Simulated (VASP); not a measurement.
Input of a VASP 6.6.1 run:

Contents of INCAR:

```
PREC     = Accurate       # precision mode
ENCUT    = 520            # plane-wave cutoff, eV
EDIFF    = 1E-8           # SCF threshold, eV
ISMEAR   = -1             # smearing method
SIGMA    = 0.08           # smearing width, eV
LREAL    = False          # projectors in reciprocal space
LASPH    = True           # aspherical terms in the spheres
NELM     = 60             # most SCF steps
ALGO     = Normal         # electronic algorithm
ISIF     = 2              # what is computed and relaxed
LWAVE    = False          # write WAVECAR
LCHARG   = False          # write CHGCAR
GGA      = PE             # functional
LEFG     = True         
NBANDS   = 18             # bands
```

The input KPOINTS:

```
Automatic mesh
0
Gamma
  10 10 10
```

POSCAR

```
BiTe
1.0
    0.0485250000      3.2350000000      3.2350000000
    3.2350000000      0.0485250000      3.2350000000
    3.2835250000      3.2835250000      0.0000000000
Bi Te
1 1
Direct
    0.0000000000      0.0000000000      0.0000000000
    0.5000000000      0.5000000000      0.5000000000
```

Potentials or basis: VASP PAW PBE potentials, release 64 (Bi_d, Te).

Command:

```console
$ cat potpaw_PBE.64/Bi_d/POTCAR potpaw_PBE.64/Te/POTCAR > POTCAR
$ mpirun -np 1 vasp_std > vasp.out
```

(1) Predict the pressure.

(2) Predict the band gap on the k mesh.

Answers

(1) 0.7 GPa.

(2) zero (an odd number of electrons rules out a gap without spin polarisation).

Caveat: the cell differs from its parent crystal (xy shear strain of +3 %); without QUAD_EFG the Cq values of the log hold for a quadrupole moment of 1 mb, not for the nuclei; spin-orbit coupling is left out, which moves the levels of the heavy elements; an odd number of electrons without spin polarisation forces a metal; a magnetic or distorted state may lie lower.

Time and hardware: the VASP run behind this (2 atoms in its input) needed 4.6 min of wall time on one MPI rank of Intel Xeon Platinum 8259CL (Skylake/Cascade Lake). The host was shared with other jobs.
